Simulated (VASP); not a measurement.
Input of a VASP 6.6.1 run:

File INCAR:

```
SYSTEM = ZrO2
  ALGO = Normal
  EDIFF = 1E-6
  ENCUT = 600
  GGA = PE
  GGA_COMPAT = .False.
  ISIF = 2
  ISMEAR = 0
  LASPH = .True.
  LCHARG = .True.
  LELF = .True.
  LREAL = .False.
  LVHAR = .True.
  LWAVE = .False.
  NBANDS = 19
  NELM = 120
  PREC = Accurate
  SIGMA = 0.05
```

KPOINTS

```
k-points
0
Gamma
  8 8 8
  0 0 0
```

File POSCAR:

```
ZrO2
1.0
    0.0000000000      2.7088430413      2.5002621271
    2.7088430413      0.0000000000      2.5002621271
    2.7088430413      2.7088430413      0.0000000000
Zr O
1 2
Direct
    0.0000000000      0.0000000000      0.0000000000
    0.2500000000      0.2500000000      0.2500000000
    0.7500000000      0.7500000000      0.7500000000
```

Potentials or basis: VASP PAW PBE potentials, release 64 (Zr_sv, O).

The run is started by

```console
$ cat potpaw_PBE.64/Zr_sv/POTCAR potpaw_PBE.64/O/POTCAR > POTCAR
$ mpirun -np 1 vasp_std > vasp.out
```

Question: Predict the pressure.

Answer: -17.5 GPa.

Question: Predict the band gap on the k mesh.

Answer: 2.15 eV, indirect (least direct gap 2.54 eV).

Stress tensor (GPa, compression positive):
```
-27.54   0.00   0.00
  0.00 -27.54   0.00
  0.00   0.00   2.47
```

 A k mesh can miss the band edges.

Timing: the PBE single point behind this (3 atoms in its input) took 79 s of wall time on one MPI rank of Intel Xeon Platinum 8488C (Sapphire Rapids). The host was shared, so the time is rough.
